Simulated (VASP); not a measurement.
Crystal: InGaTe3.

```
CELL_PARAMETERS angstrom
3.45009 1.99191 4.57273
-3.45009 1.99191 4.57273
0.00000 -3.98382 4.57273
ATOMIC_POSITIONS crystal
In 0.50000 0.50000 0.50000
Ga 0.00000 0.00000 0.00000
Te 0.50000 0.50000 0.00000
Te 0.00000 0.50000 0.50000
Te 0.50000 0.00000 0.50000
```

The cell was generated, and may not be a known phase.

| Item | Value |
| --- | --- |
| Program | VASP 6.6.1 |
| Task | relaxation of cell and atoms |
| Functional | PBE |
| Potentials or basis | VASP PAW PBE potentials, release 64 (In_d, Ga_d, Te) |
| Cutoff | 600 eV |
| k mesh | 6 × 6 × 6 |
| Occupations | gaussian, width 0.1 eV |
| Spin | no spin polarisation |

At the start: pressure -0.2 GPa; volume 37.71 Å³/atom.

How do energy, volume and symmetry change on relaxing?

Over 7 steps the energy falls by 19.6 meV/atom and the volume is 37.93 Å³/atom (+0.6 %); space group R-3m (No. 166, to 0.1 Å) before and after.

Step by step:
```tsv
step	energy change (eV)	largest force (eV/Å)	pressure (GPa)	volume (Å³)
1	0.0000	0.0000	-0.21	188.55
2	-0.0439	0.0000	0.06	187.15
3	-0.0816	0.0000	0.91	183.70
4	-0.0835	0.0000	0.73	184.36
5	-0.0978	0.0000	-0.01	189.82
6	-0.0978	0.0000	0.03	189.52
7	-0.0979	0.0000	0.00	189.63
```

Final structure:
```
In Ga Te
1.0
     3.35215    1.93537    4.87163
    -3.35215    1.93537    4.87163
     0.00000   -3.87073    4.87163
In Ga Te
1 1 3
Direct
  0.50000 0.50000 0.50000
  0.00000 0.00000 0.00000
  0.50000 0.50000 0.00000
  0.00000 0.50000 0.50000
  0.50000 0.00000 0.50000
```

The PBE cell relaxation behind this (5 atoms in its input) needed 9.2 min of wall time on one MPI rank of Intel Xeon 6975P-C (Granite Rapids). Command: `mpirun -np 1 vasp_std > vasp.out`. The host was shared with other jobs, which can slow a run.
